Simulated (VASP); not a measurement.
# Si6Ge (Cmm2) in VASP: single point with PBE

Aim: the single point of Si6Ge with PBE.

Program: VASP 6.6.1. These are calculated values, not measurements. Logs are shortened: lines on timing, memory, paths and dates and some standing lists are left out, and cuts for length are marked.

## 1. The cell of the first run

The structure is orthorhombic, space group Cmm2 (No. 35). Conventional cell: a = 5.353 Å, b = 7.017 Å, c = 6.819 Å, α = 90.00°, β = 90.00°, γ = 90.00°. Within 3.3 Å of Si (site symmetry m) lie 4 Si at 2.40 to 2.81 Å and 3 Ge at 2.54 to 3.26 Å. Si (site symmetry m) has 6 Si at 2.43 to 2.92 Å and 1 Ge at 2.51 Å within 3.2 Å. Si (site symmetry m) has 8 Si at 2.40 to 3.32 Å within 3.4 Å. Within 3.3 Å of Ge (site symmetry mm2) lie 8 Si at 2.51 to 3.26 Å.

The cell was generated, and may not be a known phase.

## 2. Single point, PBE

INCAR

```
  PREC = Accurate
  ENCUT = 500
  EDIFF = 1E-6
  ISMEAR = 0
  SIGMA = 0.2
  LREAL = False
  LASPH = True
  NELM = 120
  ALGO = Normal
  ISIF = 2
  LWAVE = False
  LCHARG = False
  GGA = PE
  NBANDS = 28
  GGA_COMPAT = False
```

KPOINTS

```
regular mesh
0
Gamma
  4 4 3
```

POSCAR

```
Si6Ge
1.0
    2.6765326242     -3.5083852827      0.0000000000
    2.6765326242      3.5083852827      0.0000000000
    0.0000000000      0.0000000000      6.8194381805
Si Ge
6 1
Direct
    0.6893515794      0.3106484206      0.1041917771
    0.3106484206      0.6893515794      0.1041917771
    0.7271331965      0.7271331965      0.5953035745
    0.2728668035      0.2728668035      0.5953035745
    0.2364310487      0.7635689513      0.7609548522
    0.7635689513      0.2364310487      0.7609548522
    0.0000000000      0.0000000000      0.2951290223
```

Potentials or basis: VASP PAW PBE potentials, release 64 (Si, Ge_d).

Run with:

```bash
$ cat potpaw_PBE.64/Si/POTCAR potpaw_PBE.64/Ge_d/POTCAR > POTCAR
$ mpirun -np 1 vasp_std > vasp.out
```

OUTCAR:

```text
PREC = Accurate
   ENCUT = 500
   EDIFF = 1E-6
   ISMEAR = 0
   LREAL = False
   LASPH = True
   NELM = 120
   ISIF = 2
   GGA = PE

 ion  position               nearest neighbor table
   1  0.689  0.311  0.104-   6 2.40   7 2.54   2 2.66   2 2.81   2 2.81
   2  0.311  0.689  0.104-   5 2.40   7 2.54   1 2.66   1 2.81   1 2.81
   3  0.727  0.727  0.595-   4 2.43   6 2.48   5 2.48   5 2.48   6 2.48   7 2.51   4 2.92
   4  0.273  0.273  0.595-   3 2.43   5 2.48   6 2.48   5 2.48   6 2.48   7 2.51   3 2.92
   5  0.236  0.764  0.761-   2 2.40   4 2.48   3 2.48   4 2.48   3 2.48   6 2.68   6 2.68
   6  0.764  0.236  0.761-   1 2.40   4 2.48   3 2.48   4 2.48   3 2.48   5 2.68   5 2.68
   7  0.000  0.000  0.295-   3 2.51   4 2.51   1 2.54   2 2.54

  LATTYP: Found a base centered orthorhombic cell.
 ALAT       =     5.3530652484
 B/A-ratio  =     1.3107948885
 C/A-ratio  =     1.2739314512

  Lattice vectors:

 A1 = (   2.6765326242,  -3.5083852827,   0.0000000000)
 A2 = (   2.6765326242,   3.5083852827,   0.0000000000)
 A3 = (   0.0000000000,   0.0000000000,   6.8194381805)

Analysis of symmetry for initial positions (statically):
=====================================================================
 Subroutine PRICEL returns:
 Original cell was already a primitive cell.

 Routine SETGRP: Setting up the symmetry group for a
 base centered orthorhombic supercell.

 Subroutine GETGRP returns: Found  4 space group operations
 (whereof  4 operations were pure point group operations)
 out of a pool of  8 trial point group operations.

The static configuration has the point symmetry C_2v.

Analysis of symmetry for dynamics (positions and initial velocities):
=====================================================================
 Subroutine PRICEL returns:
 Original cell was already a primitive cell.

 Routine SETGRP: Setting up the symmetry group for a
 base centered orthorhombic supercell.

 Subroutine GETGRP returns: Found  4 space group operations
 (whereof  4 operations were pure point group operations)
 out of a pool of  8 trial point group operations.

The dynamic configuration has the point symmetry C_2v.

 Subroutine INISYM returns: Found  4 space group operations
 (whereof  4 operations are pure point group operations),
 and found     1 'primitive' translations

----------------------------------------------------------------------------------------

                                     Primitive cell

  volume of cell :     128.0732

  direct lattice vectors                    reciprocal lattice vectors
     2.676532624 -3.508385283  0.000000000     0.186808857 -0.142515704  0.000000000
     2.676532624  3.508385283  0.000000000     0.186808857  0.142515704  0.000000000
     0.000000000  0.000000000  6.819438180     0.000000000  0.000000000  0.146639646

  length of vectors
     4.412776244  4.412776244  6.819438180     0.234964412  0.234964412  0.146639646

  position of ions in fractional coordinates (direct lattice)
     0.689351579  0.310648421  0.104191777
     0.310648421  0.689351579  0.104191777
     0.727133196  0.727133196  0.595303575
     0.272866804  0.272866804  0.595303575
     0.236431049  0.763568951  0.760954852
     0.763568951  0.236431049  0.760954852
     0.000000000  0.000000000  0.295129022

  ion indices of the primitive-cell ions
   primitive index   ion index
                 1           1
                 2           2
                 3           3
                 4           4
                 5           5
                 6           6
                 7           7

----------------------------------------------------------------------------------------

 KPOINTS: regular mesh

Automatic generation of k-mesh.
 Grid dimensions read from file:
 generate k-points for:    4    4    3

 Generating k-lattice:

  Cartesian coordinates                     Fractional coordinates (reciprocal lattice)
     0.046702214 -0.035628926  0.000000000     0.250000000  0.000000000  0.000000000
     0.046702214  0.035628926  0.000000000     0.000000000  0.250000000  0.000000000
     0.000000000  0.000000000  0.048879882     0.000000000  0.000000000  0.333333333

  Length of vectors
     0.058741103  0.058741103  0.048879882

  Shift w.r.t. Gamma in fractional coordinates (k-lattice)
     0.000000000  0.000000000  0.000000000

 Subroutine IBZKPT returns following result:
 ===========================================

 Found     14 irreducible k-points:

 Following reciprocal coordinates:
            Coordinates               Weight
  0.000000  0.000000  0.000000      1.000000
  0.250000  0.000000  0.000000      4.000000
  0.500000  0.000000  0.000000      2.000000
  0.250000  0.250000  0.000000      2.000000
  0.500000  0.250000  0.000000      4.000000
 -0.250000  0.250000  0.000000      2.000000
  0.500000  0.500000  0.000000      1.000000
  0.000000  0.000000  0.333333      2.000000
  0.250000  0.000000  0.333333      8.000000
  0.500000  0.000000  0.333333      4.000000
  0.250000  0.250000  0.333333      4.000000
  0.500000  0.250000  0.333333      8.000000
 -0.250000  0.250000  0.333333      4.000000
  0.500000  0.500000  0.333333      2.000000
   k-points           NKPTS =     14   k-points in BZ     NKDIM =     14   number of bands    NBANDS=     28
   number of dos      NEDOS =    301   number of ions     NIONS =      7
   total plane-waves  NPLWV =  51200
   dimension x,y,z NGX =    32 NGY =   32 NGZ =   50
   dimension x,y,z NGXF=    64 NGYF=   64 NGZF=  100
   ions per type =               6   1
   NGX,Y,Z   is equivalent  to a cutoff of  12.06, 12.06, 12.19 a.u.
   NGXF,Y,Z  is equivalent  to a cutoff of  24.11, 24.11, 24.38 a.u.
 SYSTEM =  unknown system
   PREC   = accura    normal or accurate (medium, high low for compatibility)
   ISTART =      0    job   : 0-new  1-cont  2-samecut
   ICHARG =      2    charge: 1-file 2-atom 10-const
   ISPIN  =      1    spin polarized calculation?
   LNONCOLLINEAR =      F non collinear calculations
   LSORBIT =      F    spin-orbit coupling
   LASPH  =      T    aspherical Exc in radial PAW
   ENCUT  =  500.0 eV  36.75 Ry    6.06 a.u.   8.05  8.05 12.43*2*pi/ulx,y,z
   NELM   =    120;   NELMIN=  2; NELMDL= -5     # of ELM steps
   EDIFF  = 0.1E-05   stopping-criterion for ELM
   LREAL  =      F    real-space projection
   EDIFFG = 0.1E-04   stopping-criterion for IOM
   NSW    =      0    number of steps for IOM
   IBRION =     -1    ionic relax: 0-MD 1-quasi-New 2-CG
   NFREE  =      0    steps in history (QN), initial steepest desc. (CG)
   ISIF   =      2    stress and relaxation
   ISYM   =      2    0-nonsym 1-usesym 2-fastsym
   POTIM  = 0.5000    time-step for ionic-motion
   TEBEG  =    0.0;   TEEND  =   0.0 temperature during run
   PSTRESS=    0.0 pullay stress
   NELECT =      38.0000    total number of electrons
   NUPDOWN=      -1.0000    fix difference up-down
   EMIN   =  10.00;   EMAX   =-10.00  energy-range for DOS
   EFERMI =   0.00;   METHOD = LEGACY
   ISMEAR =     0;   SIGMA  =   0.20  broadening in eV -4-tet -1-fermi 0-gaus
   EFERMI_NEDOS =   21; number of points for ismear=-14 and -15
   IALGO  =     38    algorithm
   IMIX   =      4    mixing-type and parameters
     AMIX     =   0.40;   BMIX     =  1.00
     AMIX_MAG =   1.60;   BMIX_MAG =  1.00
  volume/ion in A,a.u.               =      18.30       123.47
  Fermi-wavevector in a.u.,A,eV,Ry     =   1.091901  2.063394 16.221513  1.192248
  Thomas-Fermi vector in A             =   2.228156
   LORBIT       =      0    0 simple, 1 ext, 2 COOP (PROOUT), +10 PAW based schemes
   GGA     = PE    functional components
   LHFCALC =     F    Hartree Fock is set to
   AEXX    =    0.0000 exact exchange contribution
   IVDW    =     0    specifies the selected vdW correction
   LEPSILON=     F    determine dielectric tensor
   LRPA    =     F    only Hartree local field effects (RPA)
 non-spin polarized calculation
 Gauss-broadening in eV      SIGMA  =   0.20
  energy-cutoff  :      500.00
  volume of cell :      128.07
 maximum number of plane-waves:      3276
   NGX = 17   NGY = 17   NGZ = 25

 number of electron      37.9999997 magnetization

 Free energy of the ion-electron system (eV)
  ---------------------------------------------------
  ext. energy  EPLUGINS =         0.00000000
  ---------------------------------------------------
  free energy    TOTEN  =       -33.98067411 eV

  energy without entropy =      -33.93089676  energy(sigma->0) =      -33.95578543

 E-fermi :   7.0090     XC(G=0): -10.1635

 val. band max:        6.9815815712   @ k =  -0.2500   0.2500   0.3333
 cond. band min:       7.1275759401   @ k =   0.0000   0.0000   0.3333
 fundamental gap:      0.1459943689
 Fermi energy:         7.0090193405

 k-point     1 :       0.0000    0.0000    0.0000
  band No.  band energies     occupation
      1     -17.6138      2.00000
      2     -17.6110      2.00000
      3     -17.6004      2.00000
      4     -17.5988      2.00000
      5     -17.5971      2.00000
      6      -6.3031      2.00000
[... 20 lines left out ...]
     27      10.3078      0.00000
     28      11.9703      0.00000

 k-point     2 :       0.2500    0.0000    0.0000
  band No.  band energies     occupation
      1     -17.6140      2.00000
      2     -17.6112      2.00000
      3     -17.5998      2.00000
      4     -17.5991      2.00000
      5     -17.5967      2.00000
      6      -5.8185      2.00000
[... 20 lines left out ...]
     27      10.7593      0.00000
     28      10.9944      0.00000

 k-point     3 :       0.5000    0.0000    0.0000
  band No.  band energies     occupation
      1     -17.6141      2.00000
      2     -17.6114      2.00000
      3     -17.5994      2.00000
      4     -17.5993      2.00000
      5     -17.5962      2.00000
      6      -4.4247      2.00000
[... 306 lines left out ...]
      3     -17.5994      2.00000
      4     -17.5990      2.00000
      5     -17.5965      2.00000
      6      -5.4749      2.00000
[... 20 lines left out ...]
     27      12.0272      0.00000
     28      12.5854      0.00000

 k-point    14 :       0.5000    0.5000    0.3333
  band No.  band energies     occupation
      1     -17.6142      2.00000
      2     -17.6121      2.00000
      3     -17.5999      2.00000
      4     -17.5977      2.00000
      5     -17.5959      2.00000
      6      -3.6518      2.00000
[... 20 lines left out ...]
     27      12.3582      0.00000
     28      13.5329      0.00000

------------------------ aborting loop because EDIFF is reached ----------------------------------------

  FORCE on cell =-STRESS in cart. coord.  units (eV):
  Direction    XX          YY          ZZ          XY          YZ          ZX
  --------------------------------------------------------------------------------------
  -------------------------------------------------------------------------------------
  Total       -0.2292792      0.0275646      0.3281433      0.0000000      0.0000000      0.0000000
  in kB       -2.8682493      0.3448286      4.1050241      0.0000000      0.0000000      0.0000000
  external PRESSURE =       0.5272012 kB  Pullay stress =       0.0000000 kB

 VOLUME and BASIS-vectors are now :
 -----------------------------------------------------------------------------
  energy-cutoff  :      500.00
  volume of cell :      128.07
      direct lattice vectors                 reciprocal lattice vectors
     2.676532624 -3.508385283  0.000000000     0.186808857 -0.142515704  0.000000000
     2.676532624  3.508385283  0.000000000     0.186808857  0.142515704  0.000000000
     0.000000000  0.000000000  6.819438180     0.000000000  0.000000000  0.146639646

 POSITION                                       TOTAL-FORCE (eV/Angst)
 -----------------------------------------------------------------------------------
      2.67653     -1.32864      0.71053         0.000000      0.003904     -0.004551
      2.67653      1.32864      0.71053         0.000000     -0.003904     -0.004551
      3.89239      0.00000      4.05964        -0.023006      0.000000     -0.039078
      1.46067      0.00000      4.05964         0.023006      0.000000     -0.039078
      2.67653      1.84940      5.18928         0.000000     -0.017791      0.039493
      2.67653     -1.84940      5.18928         0.000000      0.017791      0.039493
      0.00000      0.00000      2.01261         0.000000      0.000000      0.008271
 -----------------------------------------------------------------------------------
    total drift:                               -0.000000     -0.000000     -0.000215

  FREE ENERGIE OF THE ION-ELECTRON SYSTEM (eV)
  ---------------------------------------------------
  free  energy   TOTEN  =       -33.9806741054 eV

  energy  without entropy=      -33.9308967641  energy(sigma->0) =      -33.95578543
```

Run time: 36 s. Hardware: 1 thread of Intel Xeon 8481C, shared host; peak memory 0.23 GiB.

What came out:

```
Free energy            : -33.9807 eV
Pressure               : 0.1 GPa
Largest force          : 0.045 eV/Å
Band gap on the k mesh : zero (bands 19 and 20 overlap by 2.68 eV)
```

Forces on the atoms (eV/Å):
```
Si   0.000  0.004 -0.005
Si   0.000 -0.004 -0.005
Si  -0.023  0.000 -0.039
Si   0.023  0.000 -0.039
Si   0.000 -0.018  0.039
Si   0.000  0.018  0.039
Ge   0.000  0.000  0.008
```

Levels at points of the mesh, in eV from the Fermi level:
```csv
k point,band 15,band 16,band 17,band 18,band 19,band 20,band 21,band 22,band 23,band 24
"(0.00, 0.00, 0.00)",-2.63,-2.15,-2.04,-1.44,-1.25,-0.61,0.14,1.16,1.26,1.31
"(0.50, 0.00, 0.00)",-2.22,-1.84,-1.82,-1.20,-0.98,1.26,1.29,1.94,2.37,2.41
"(0.50, 0.50, 0.00)",-4.12,-3.45,-2.90,1.60,2.07,2.21,2.66,2.68,3.04,3.55
```

Caveat: the k points lie up to 0.37 Å⁻¹ apart, too coarse for converged energies and pressures of a metal.

The gap in the log of VASP goes by the Fermi energy; the results here count the filled bands.